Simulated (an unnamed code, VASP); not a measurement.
**Hg in VASP and in the unnamed code**

```
CELL_PARAMETERS angstrom
1.72900 0.99824 2.22800
-1.72900 0.99824 2.22800
0.00000 -1.99648 2.22800
ATOMIC_POSITIONS crystal
Hg 0.00000 0.00000 0.00000
```

Alike in both runs: task relaxation of cell and atoms; functional PBE; k mesh 11 × 11 × 11; occupations fermi-dirac, width 0.1 eV; no spin polarisation.

|  | VASP | unnamed code |
| --- | --- | --- |
| version | VASP 6.6.1 | unnamed code |
| potentials or method | VASP PAW PBE potentials, release 64 (Hg), cutoff 600 eV | plane waves (420 eV) with PAW, scalar-relativistic |
| valence electrons in the cell | 12 | 20 |

```tsv
	VASP	unnamed code	unnamed code less VASP
relaxed volume (Å³/atom)	29.00	29.55	+0.552
relaxed length of the cell vector where the two differ most in proportion (Å)	3.144	3.108	-0.0356
```

VASP's potentials hold 12 valence electrons a cell and the unnamed code's 20, so a difference there can come from the potentials and not from the codes.

Neither program's run includes spin-orbit coupling. Noted on VASP's run: the volume moved by over 15 %.
